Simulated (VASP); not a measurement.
**MoS2: single point with PBE**

MoS2, a slab with vacuum:

```xyz
3
Lattice="3.1839 0.0000 0.0000 -1.5919 2.7573 0.0000 0.0000 0.0000 30.5725" Properties=species:S:1:pos:R:3 pbc="T T T"
Mo    0.0000    1.8382    9.0000
S     1.5919    0.9191   10.5524
S     1.5919    0.9191    7.4476
```

```
Program                : VASP 6.6.1
Task                   : single point
Functional             : PBE
Potentials or basis    : VASP PAW PBE potentials, release 64 (Mo_sv, S)
Cutoff                 : 520 eV
k mesh                 : 12 × 12 × 1
Occupations            : gaussian, width 0.01 eV
Spin                   : non-collinear spin, zero start, spin-orbit coupling
Starting moments       : [[0.0, 0.0, 0.0], [0.0, 0.0, 0.0], [0.0, 0.0, 0.0]] μB
Dipole correction      : yes
Further INCAR settings : ALGO = Normal; EDIFF = 1e-07; NBANDS = 39
```

| Quantity | Value |
| --- | --- |
| Largest force | 0.188 eV/Å |
| Net moment | 0.00 μB per cell |
| Valence electrons inside the program's atomic spheres | Mo 12.45; S 3.70 |

Forces in eV/Å, atoms in the order of the input:
```
Mo   0.000  0.000  0.000
S    0.000  0.000  0.188
S    0.000  0.000 -0.188
```

Moments on the atoms (μB; x, y, z):
```
Mo  0.00 0.00 0.00
S   0.00 0.00 0.00
S   0.00 0.00 0.00
```

Run time: 13 min on 1 thread of Intel(R) Xeon(R) Platinum 8488C (Sapphire Rapids), on a shared host, peak memory 1.1 GiB.
